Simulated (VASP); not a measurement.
# Si4W2Cl in VASP: notebook

Si4W2Cl is run at these levels: PBE; tasks: single point.

All numbers are computed with VASP 6.6.1; they aren't measurements. Logs are shortened: lines on timing, memory, paths and dates and some standing lists are left out, and cuts for length are marked.

## (1) The cell of the first run

The cell holds a slab with vacuum, 7 atoms: a = 3.229 Å, b = 3.229 Å, c = 21.937 Å, α = 90.00°, β = 90.00°, γ = 90.00°.

## (2) Single point, PBE

File INCAR:

```
PREC     = Accurate       # precision mode
ENCUT    = 520            # plane-wave cutoff, eV
EDIFF    = 1E-6           # SCF threshold, eV
ISMEAR   = 0              # smearing method
SIGMA    = 0.1            # smearing width, eV
LREAL    = False          # projectors in reciprocal space
LASPH    = True           # aspherical terms in the spheres
NELM     = 60             # most SCF steps
ALGO     = Normal         # electronic algorithm
ISIF     = 2              # what is computed and relaxed
LWAVE    = False          # write WAVECAR
LCHARG   = False          # write CHGCAR
LDIPOL   = True         
IDIPOL   = 3            
DIPOL    = 0.5 0.5 0.363
GGA      = PE             # functional
NBANDS   = 34             # bands
```

File KPOINTS:

```
regular mesh
0
Gamma
  8 8 1
```

File POSCAR:

```
Si4W2Cl
1.0
    3.2290359795      0.0000000000      0.0000000000
    0.0000000000      3.2290359795      0.0000000000
    0.0000000000      0.0000000000     21.9368337387
Si W Cl
4 2 1
Direct
    0.0000000000      0.0000000000      0.1823417202
    0.0000000000      0.0000000000      0.3010024140
    0.5000000000      0.5000000000      0.3590131320
    0.5000000000      0.5000000000      0.4757675544
    0.5000000000      0.5000000000      0.2416720671
    0.0000000000      0.0000000000      0.4178417948
    0.7500000000      0.7500000000      0.5607226792
```

Potentials or basis: VASP PAW PBE potentials, release 64 (Si, W_sv, Cl).

The run is started by

```
cat potpaw_PBE.64/Si/POTCAR potpaw_PBE.64/W_sv/POTCAR potpaw_PBE.64/Cl/POTCAR > POTCAR
mpirun -np 1 vasp_std > vasp.out
```

OUTCAR:

```text
PREC = Accurate
   ENCUT = 520
   EDIFF = 1E-6
   ISMEAR = 0
   LREAL = False
   LASPH = True
   NELM = 60
   ISIF = 2
   GGA = PE

 ion  position               nearest neighbor table
   1  0.000  0.000  0.182-   2 2.60   5 2.63   5 2.63   5 2.63   5 2.63
   2  0.000  0.000  0.301-   6 2.56   1 2.60   3 2.61   3 2.61   3 2.61   3 2.61   5 2.63   5 2.63
                             5 2.63   5 2.63
   3  0.500  0.500  0.359-   4 2.56   5 2.57   2 2.61   2 2.61   2 2.61   2 2.61   6 2.62   6 2.62
                             6 2.62   6 2.62
   4  0.500  0.500  0.476-   7 2.19   3 2.56   6 2.61   6 2.61   6 2.61   6 2.61
   5  0.500  0.500  0.242-   3 2.57   1 2.63   1 2.63   1 2.63   1 2.63   2 2.63   2 2.63   2 2.63
                             2 2.63
   6  0.000  0.000  0.418-   2 2.56   4 2.61   4 2.61   4 2.61   4 2.61   3 2.62   3 2.62   3 2.62
                             3 2.62
   7  0.750  0.750  0.561-   4 2.19

  LATTYP: Found a simple tetragonal cell.
 ALAT       =     3.2290359795
 C/A-ratio  =     6.7936170046

  Lattice vectors:

 A1 = (   3.2290359795,   0.0000000000,   0.0000000000)
 A2 = (   0.0000000000,   3.2290359795,   0.0000000000)
 A3 = (   0.0000000000,   0.0000000000,  21.9368337387)

Analysis of symmetry for initial positions (statically):
=====================================================================
 Subroutine PRICEL returns:
 Original cell was already a primitive cell.

 Routine SETGRP: Setting up the symmetry group for a
 simple tetragonal supercell.

 Subroutine GETGRP returns: Found  2 space group operations
 (whereof  2 operations were pure point group operations)
 out of a pool of 16 trial point group operations.

The static configuration has the point symmetry C_1h.

Analysis of symmetry for dynamics (positions and initial velocities):
=====================================================================
 Subroutine PRICEL returns:
 Original cell was already a primitive cell.

 Routine SETGRP: Setting up the symmetry group for a
 simple tetragonal supercell.

 Subroutine GETGRP returns: Found  2 space group operations
 (whereof  2 operations were pure point group operations)
 out of a pool of 16 trial point group operations.

The dynamic configuration has the point symmetry C_1h.

 Subroutine INISYM returns: Found  2 space group operations
 (whereof  2 operations are pure point group operations),
 and found     1 'primitive' translations

[... 109 lines left out ...]
   TEBEG  =    0.0;   TEEND  =   0.0 temperature during run
   PSTRESS=    0.0 pullay stress
   NELECT =      51.0000    total number of electrons
   NUPDOWN=      -1.0000    fix difference up-down
   EMIN   =  10.00;   EMAX   =-10.00  energy-range for DOS
   EFERMI =   0.00;   METHOD = LEGACY
   ISMEAR =     0;   SIGMA  =   0.10  broadening in eV -4-tet -1-fermi 0-gaus
   EFERMI_NEDOS =   21; number of points for ismear=-14 and -15
   IALGO  =     38    algorithm
   IMIX   =      4    mixing-type and parameters
     AMIX     =   0.40;   BMIX     =  1.00
     AMIX_MAG =   1.60;   BMIX_MAG =  1.00
  volume/ion in A,a.u.               =      32.68       220.50
  Fermi-wavevector in a.u.,A,eV,Ry     =   0.992716  1.875961 13.408336  0.985485
  Thomas-Fermi vector in A             =   2.124547
   LORBIT       =      0    0 simple, 1 ext, 2 COOP (PROOUT), +10 PAW based schemes
   GGA     = PE    functional components
   LHFCALC =     F    Hartree Fock is set to
   AEXX    =    0.0000 exact exchange contribution
   IVDW    =     0    specifies the selected vdW correction
   LEPSILON=     F    determine dielectric tensor
   LRPA    =     F    only Hartree local field effects (RPA)
 non-spin polarized calculation
 Gauss-broadening in eV      SIGMA  =   0.10
  energy-cutoff  :      520.00
  volume of cell :      228.73
 maximum number of plane-waves:      6214
   NGX = 13   NGY = 13   NGZ = 81

 dipolmoment           0.000000      0.000000     -0.217490 electrons x Angstroem

 number of electron      50.9999999 magnetization

 dipolmoment           0.000000      0.000000      0.059757 electrons x Angstroem

 Free energy of the ion-electron system (eV)
  ---------------------------------------------------
  ext. energy  EPLUGINS =         0.00000000
  ---------------------------------------------------
  free energy    TOTEN  =       -49.72187332 eV

  energy without entropy =      -49.70086067  energy(sigma->0) =      -49.71136699

 E-fermi :   1.8558     XC(G=0):  -6.1275

 val. band max:        1.8447903405   @ k =   0.3750   0.0000   0.0000
 cond. band min:       1.8716942495   @ k =   0.3750   0.2500   0.0000
 fundamental gap:      0.0269039090
 Fermi energy:         1.8557641782

 k-point     1 :       0.0000    0.0000    0.0000
  band No.  band energies     occupation
      1     -72.0468      2.00000
      2     -71.8708      2.00000
      3     -36.3076      2.00000
      4     -36.2619      2.00000
      5     -36.2575      2.00000
      6     -36.1232      2.00000
[... 766 lines left out ...]
     33       5.6976      0.00000
     34       6.1777      0.00000

------------------------ aborting loop because EDIFF is reached ----------------------------------------

 vacuum level on the upper side and lower side of the slab       (xc-potential included)         0.448        -0.521

  FORCE on cell =-STRESS in cart. coord.  units (eV):
  Direction    XX          YY          ZZ          XY          YZ          ZX
  --------------------------------------------------------------------------------------
  -------------------------------------------------------------------------------------
  Total       -0.1369534     -0.1369534      0.2740236     -0.6367969     -1.1273730     -1.1273728
  in kB       -0.9593203     -0.9593203      1.9194592     -4.4605848     -7.8969341     -7.8969326
  external PRESSURE =       0.0002729 kB  Pullay stress =       0.0000000 kB

 VOLUME and BASIS-vectors are now :
 -----------------------------------------------------------------------------
  energy-cutoff  :      520.00
  volume of cell :      228.73
      direct lattice vectors                 reciprocal lattice vectors
     3.229035979  0.000000000  0.000000000     0.309689953  0.000000000  0.000000000
     0.000000000  3.229035979  0.000000000     0.000000000  0.309689953  0.000000000
     0.000000000  0.000000000 21.936833739     0.000000000  0.000000000  0.045585430

 POSITION                                       TOTAL-FORCE (eV/Angst)
 -----------------------------------------------------------------------------------
      0.00000      0.00000      4.00000        -0.011228     -0.011228      0.468555
      0.00000      0.00000      6.60304         0.019382      0.019382     -0.594940
      1.61452      1.61452      7.87561        -0.003175     -0.003175     -0.463120
      1.61452      1.61452     10.43683         0.336527      0.336527      0.585915
      1.61452      1.61452      5.30152         0.005240      0.005240      0.032821
      0.00000      0.00000      9.16613         0.146926      0.146926     -0.027767
      2.42178      2.42178     12.30048        -0.493673     -0.493673     -0.001464
 -----------------------------------------------------------------------------------
    total drift:                               -0.000068     -0.000068     -0.000093

  FREE ENERGIE OF THE ION-ELECTRON SYSTEM (eV)
  ---------------------------------------------------
  free  energy   TOTEN  =       -49.7218733188 eV

  energy  without entropy=      -49.7008606662  energy(sigma->0) =      -49.71136699

 vacuum level on the upper side and lower side of the slab         7.262         6.244
```

stdout:

```text
POSCAR found type information on POSCAR SiW Cl
 POSCAR found :  3 types and       7 ions
 scaLAPACK will be used
 LDA part: xc-table for (Slater+PW92), standard interpolation
 POSCAR, INCAR and KPOINTS ok, starting setup
 FFT: planning ... GRIDC
 FFT: planning ... GRID_SOFT
 FFT: planning ... GRID
 WAVECAR not read
 entering main loop
```

Wall time 8.1 min (1 thread of Intel Xeon 8259CL, shared host); peak memory 0.39 GiB.

What came out:

```yaml
Free_energy: -49.7219 eV
Largest_force: 0.755 eV/Å
Band_gap_on_the_k_mesh: zero (an odd number of electrons rules out a gap without spin polarisation)
```

Forces on the atoms (eV/Å):
```
Si  -0.011 -0.011  0.469
Si   0.019  0.019 -0.595
Si  -0.003 -0.003 -0.463
Si   0.337  0.337  0.586
W    0.005  0.005  0.033
W    0.147  0.147 -0.028
Cl  -0.494 -0.494 -0.001
```

Levels at points of the mesh, in eV from the Fermi level:
| k point | band 23 | band 24 | band 25 | band 26 | band 27 | band 28 | band 29 | band 30 |
| --- | --- | --- | --- | --- | --- | --- | --- | --- |
| (0.00, 0.00, 0.00) | -0.70 | -0.61 | 0.66 | 0.70 | 0.83 | 0.94 | 0.94 | 2.39 |
| (0.50, 0.00, 0.00) | -1.94 | -0.92 | -0.30 | -0.25 | -0.12 | 2.09 | 2.69 | 2.88 |
| (0.50, 0.50, 0.00) | -2.08 | -1.96 | -1.94 | -0.64 | 1.14 | 1.37 | 2.94 | 3.12 |

Caveat: spin-orbit coupling is left out, which moves the levels of the heavy elements; an odd number of electrons without spin polarisation forces a metal; a magnetic or distorted state may lie lower.

## (3) Single point, PBE

File INCAR:

```
SYSTEM = Si4W2Cl
ALGO = Normal
DIPOL = 0.5 0.5 0.364
EDIFF = 1E-6
ENCUT = 520
GGA = PE
IDIPOL = 3
ISIF = 2
ISMEAR = 0
LASPH = .True.
LCHARG = .False.
LDIPOL = .True.
LREAL = .False.
LWAVE = .False.
NBANDS = 34
NELM = 100
PREC = Accurate
SIGMA = 0.1
```

File KPOINTS:

```
k-points
0
Gamma
  8 8 1
  0 0 0
```

POSCAR: that of step 2 with these lines changed.

```diff
@@ -14,2 +14,2 @@
     0.0000000000      0.0000000000      0.4178417948
-    0.7500000000      0.7500000000      0.5607226792
+    0.6250000000      0.6250000000      0.5671599515
```

Potentials or basis: VASP PAW PBE potentials, release 64 (Si, W_sv, Cl).

The run is started by

```
cat potpaw_PBE.64/Si/POTCAR potpaw_PBE.64/W_sv/POTCAR potpaw_PBE.64/Cl/POTCAR > POTCAR
mpirun -np 1 vasp_std > vasp.out
```

Run time: 8.6 min. Hardware: 1 thread of Intel Xeon 8259CL, shared host; peak memory 0.39 GiB.

It converged, with:

| Quantity | Value |
| --- | --- |
| Free energy | -50.0895 eV |
| Largest force | 0.663 eV/Å |
| Band gap on the k mesh | zero (an odd number of electrons rules out a gap without spin polarisation) |

Forces on the atoms (eV/Å):
```
Si   0.000  0.000  0.434
Si   0.010  0.010 -0.548
Si   0.003  0.003 -0.330
Si   0.154  0.154  0.626
W   -0.007 -0.007  0.000
W    0.193  0.193 -0.145
Cl  -0.353 -0.353 -0.037
```

Levels at points of the mesh, in eV from the Fermi level:
```csv
k point,band 21,band 22,band 23,band 24,band 25,band 26,band 27,band 28,band 29,band 30
"(0.00, 0.00, 0.00)",-2.06,-1.93,-0.61,-0.59,0.71,0.73,0.92,0.93,0.95,2.54
"(0.50, 0.00, 0.00)",-2.44,-1.96,-1.74,-1.34,-0.29,-0.25,-0.14,2.54,2.72,2.96
"(0.50, 0.50, 0.00)",-2.98,-2.93,-2.12,-1.96,-1.96,-0.37,0.91,1.79,2.98,3.09
```

Caveat: spin-orbit coupling is left out, which moves the levels of the heavy elements; an odd number of electrons without spin polarisation forces a metal; a magnetic or distorted state may lie lower.

## (4) Single point, PBE

File INCAR:

```
SYSTEM = Si4W2Cl
ALGO     = Normal         ! electronic algorithm
DIPOL    = 0.5 0.5 0.362
EDIFF    = 1E-6           ! SCF threshold, eV
ENCUT    = 520            ! plane-wave cutoff, eV
GGA      = PE             ! functional
IDIPOL   = 3            
ISIF     = 2              ! what is computed and relaxed
ISMEAR   = 0              ! smearing method
LASPH    = .TRUE.         ! aspherical terms in the spheres
LCHARG   = .TRUE.         ! write CHGCAR
LDIPOL   = .TRUE.       
LELF     = .TRUE.         ! ELF
LREAL    = .FALSE.        ! projectors in reciprocal space
LVACPOTAV= .TRUE.       
LVHAR    = .TRUE.       
LWAVE    = .FALSE.        ! write WAVECAR
NBANDS   = 34             ! bands
NELM     = 80             ! most SCF steps
PREC     = Accurate       ! precision mode
SIGMA    = 0.1            ! smearing width, eV
```

File KPOINTS:

```
k-points
0
G
  8 8 1
  0 0 0
```

POSCAR: that of step 3 with these lines changed.

```diff
@@ -14,2 +14,2 @@
     0.0000000000      0.0000000000      0.4178417948
-    0.6250000000      0.6250000000      0.5671599515
+    0.8750000000      0.8750000000      0.5528932446
```

The run is started by

```
cat potpaw_PBE.64/Si/POTCAR potpaw_PBE.64/W_sv/POTCAR potpaw_PBE.64/Cl/POTCAR > POTCAR
mpirun -np 1 vasp_std > vasp.out
```

It took 8.4 min on 1 thread of Intel Xeon 8259CL, shared host; peak memory 0.39 GiB.

Results (log left out):

| Quantity | Value |
| --- | --- |
| Free energy | -49.3838 eV |
| Largest force | 0.527 eV/Å |
| Band gap on the k mesh | zero (an odd number of electrons rules out a gap without spin polarisation) |

Forces on the atoms (eV/Å):
```
Si  -0.021 -0.021  0.467
Si   0.024  0.024 -0.526
Si  -0.026 -0.026 -0.434
Si   0.215  0.215  0.274
W    0.012  0.012  0.025
W    0.092  0.092  0.218
Cl  -0.296 -0.296 -0.024
```

Levels at points of the mesh, in eV from the Fermi level:
| k point | band 23 | band 24 | band 25 | band 26 | band 27 | band 28 | band 29 | band 30 |
| --- | --- | --- | --- | --- | --- | --- | --- | --- |
| (0.00, 0.00, 0.00) | -0.63 | -0.58 | 0.63 | 0.70 | 0.89 | 0.96 | 0.98 | 2.03 |
| (0.50, 0.00, 0.00) | -1.94 | -0.40 | -0.29 | -0.11 | 0.06 | 1.56 | 2.67 | 2.87 |
| (0.50, 0.50, 0.00) | -2.05 | -1.98 | -1.90 | -1.40 | 0.91 | 1.70 | 2.95 | 3.14 |

Caveat: spin-orbit coupling is left out, which moves the levels of the heavy elements; an odd number of electrons without spin polarisation forces a metal; a magnetic or distorted state may lie lower.

## (5) Single point, PBE

File INCAR:

```
PREC = Accurate
ENCUT = 400
EDIFF = 1E-6
ISMEAR = -1
SIGMA = 0.1
LREAL = F
LASPH = T
NELM = 120
ALGO = Normal
ISIF = 2
LWAVE = F
LCHARG = T
LDIPOL = T
IDIPOL = 3
DIPOL = 0.5 0.5 0.363
GGA = PE
LELF = T
LVHAR = T
LVACPOTAV = T
NBANDS = 34
GGA_COMPAT = F
NELMDL = -8
```

File KPOINTS:

```
Automatic mesh
0
Gamma
  8 8 1
```

POSCAR: that of step 4 with these lines changed.

```diff
@@ -14,2 +14,2 @@
     0.0000000000      0.0000000000      0.4178417948
-    0.8750000000      0.8750000000      0.5528932446
+    0.7500000000      0.7500000000      0.5607226792
```

The run is started by

```
cat potpaw_PBE.64/Si/POTCAR potpaw_PBE.64/W_sv/POTCAR potpaw_PBE.64/Cl/POTCAR > POTCAR
mpirun -np 1 vasp_std > vasp.out
```

Run time: 3.3 min. Hardware: 1 thread of Intel Xeon 8481C, shared host; peak memory 0.32 GiB.

Results (log left out):

| Quantity | Value |
| --- | --- |
| Free energy | -49.7720 eV |
| Largest force | 0.786 eV/Å |
| Band gap on the k mesh | zero (an odd number of electrons rules out a gap without spin polarisation) |

Forces on the atoms (eV/Å):
```
Si  -0.010 -0.010  0.347
Si   0.015  0.015 -0.511
Si   0.004  0.004 -0.426
Si   0.329  0.329  0.634
W    0.000  0.000  0.056
W    0.183  0.183 -0.103
Cl  -0.522 -0.522  0.003
```

Levels at points of the mesh, in eV from the Fermi level:
```csv
k point,band 23,band 24,band 25,band 26,band 27,band 28,band 29,band 30
"(0.00, 0.00, 0.00)",-0.70,-0.61,0.67,0.70,0.83,0.91,0.95,2.39
"(0.50, 0.00, 0.00)",-1.92,-0.90,-0.28,-0.23,-0.13,2.11,2.70,2.86
"(0.50, 0.50, 0.00)",-2.07,-1.96,-1.94,-0.63,1.16,1.38,2.95,3.10
```

Caveat: spin-orbit coupling is left out, which moves the levels of the heavy elements; an odd number of electrons without spin polarisation forces a metal; a magnetic or distorted state may lie lower.

## (6) Overview

| cell | cutoff (eV) | smearing | gap on the mesh (eV) | largest force (eV/Å) |
| --- | --- | --- | --- | --- |
| as given, atomic positions A | 520 | gaussian 0.1 eV | none | 0.75 |
| as given, atomic positions B | 520 | gaussian 0.1 eV | none | 0.66 |
| as given, atomic positions C | 520 | gaussian 0.1 eV | none | 0.53 |
| as given, atomic positions A | 400 | fermi-dirac 0.1 eV | none | 0.79 |

Alike in all rows: task single point; level PBE; potentials or basis VASP PAW PBE potentials, release 64 (Si, W_sv, Cl); no spin polarisation; k mesh 8 × 8 × 1.

Caveats: spin-orbit coupling is left out, which moves the levels of the heavy elements; an odd number of electrons without spin polarisation forces a metal; a magnetic or distorted state may lie lower.

Absolute energies hang on the potentials; compare differences alone.

The gap in the log of VASP goes by the Fermi energy; the results here count the filled bands.